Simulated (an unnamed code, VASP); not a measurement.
One calculation of NiGe, two programs

```
CELL_PARAMETERS angstrom
2.97692 0.00000 0.00000
0.00000 2.97692 0.00000
0.00000 0.00000 5.95241
ATOMIC_POSITIONS crystal
Ni 0.00000 0.00000 0.00000
Ni 0.00000 0.00000 0.50000
Ge 0.50000 0.50000 0.25000
Ge 0.50000 0.50000 0.75000
```

Alike in both runs: task single point; functional PBE; k mesh 16 × 16 × 6; occupations gaussian, width 0.1 eV; collinear spin.

|  | VASP | unnamed code |
| --- | --- | --- |
| version | VASP 6.6.1 | unnamed code |
| potentials or method | VASP PAW PBE potentials, release 64 (Ni, Ge_d) | scalar-relativistic, plane waves, PAW |
| plane-wave cutoff (eV) | 520 | 420 |
| valence electrons in the cell | 48 | 64 |

The unnamed code gave:

| Quantity | Value |
| --- | --- |
| gap on the k mesh at the Fermi level (eV) | none |
| pressure (GPa) | 0.0 |
| net moment per atom (μB) | 0.00 |

Problem. Estimate VASP's values.

Solution. gap on the k mesh at the Fermi level (eV): none; pressure (GPa): 0.1; net moment per atom (μB): 0.00.

A gap of «none» marks a metal or a gap that the smearing closes. With one functional, cell and mesh, what is left measures potentials, basis and numerics. VASP's potentials hold 48 valence electrons a cell and the unnamed code's 64, so a difference there can come from the potentials and not from the codes. The unnamed code's warnings: seeded moment not kept.

How long it took:

|  | VASP | unnamed code |
| --- | --- | --- |
| wall time | not given | 36 s |
| run on | 2 cores (one MPI rank each) | 1 thread |
| processor | Intel Xeon Platinum 8488C (Sapphire Rapids) | Arm Neoverse V1 |
| launch command | `mpirun -np 2 vasp_std > vasp.out` | `dft run input.yaml --threads 1 --pin off --max-ram 2560MiB --backend cpu --events-out ev --progress --plain --runs-dir out` |

Each time is that of a single run on a host shared with other jobs, which can slow it. A run may also have computed things that aren't shown. The unnamed code was a development build. These times show the scale of the cost.
